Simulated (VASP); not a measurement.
Here is a VASP 6.6.1 calculation.

INCAR

```
PREC     = Accurate       # precision mode
ENCUT    = 600            # plane-wave cutoff, eV
EDIFF    = 1E-6           # SCF threshold, eV
ISMEAR   = -1             # smearing method
SIGMA    = 0.02           # smearing width, eV
LREAL    = False          # projectors in reciprocal space
LASPH    = True           # aspherical terms in the spheres
NELM     = 100            # most SCF steps
ALGO     = Normal         # electronic algorithm
ISIF     = 3              # what is computed and relaxed
LWAVE    = False          # write WAVECAR
LCHARG   = False          # write CHGCAR
GGA      = PS             # functional
IBRION   = 2              # ionic algorithm
NSW      = 80             # ionic steps
EDIFFG   = -0.005         # ionic threshold
```

Contents of KPOINTS:

```
regular mesh
0
Gamma
  6 6 4
```

POSCAR

```
SiO2
1.0
    5.0993038454      0.0000000000      0.0000000000
   -2.5496519227      4.4161266717      0.0000000000
    0.0000000000      0.0000000000      8.6285752470
Si O
4 8
Direct
    0.6666666667      0.3333333333      0.9372042616
    0.6666666667      0.3333333333      0.5627957384
    0.3333333333      0.6666666667      0.0627957384
    0.3333333333      0.6666666667      0.4372042616
    0.0000000000      0.4173776230      0.0000000000
    0.4173776230      0.4173776230      0.5000000000
    0.5826223770      0.0000000000      0.5000000000
    0.5826223770      0.5826223770      0.0000000000
    0.0000000000      0.5826223770      0.5000000000
    0.6666666667      0.3333333333      0.7500000000
    0.3333333333      0.6666666667      0.2500000000
    0.4173776230      0.0000000000      0.0000000000
```

Potentials or basis: VASP PAW PBE potentials, release 64 (Si, O).

Run with:

```console
$ cat potpaw_PBE.64/Si/POTCAR potpaw_PBE.64/O/POTCAR > POTCAR
$ mpirun -np 1 vasp_std > vasp.out
```

(1) What does it give for the relaxed volume?

(2) Predict the band gap on the k mesh.

(3) Estimate the relaxed cell.

(4) What does it give for the space group after relaxing (to 0.1 Å)?

Answers

(1) 15.92 Å³/atom.

(2) 5.53 eV (least direct gap 5.59 eV).

(3) a = 5.063 Å, b = 5.063 Å, c = 8.602 Å, α = 90.00°, β = 90.00°, γ = 120.00°.

(4) P6_322 (No. 182).

Caveat: the PAW data sets were made with another functional, which shifts forces and pressure a little.

Time and hardware: the PBEsol cell relaxation behind this (12 atoms in its input) took 33 min of wall time on one MPI rank of AMD EPYC 7R13 (Zen 3). The host was shared with other jobs.
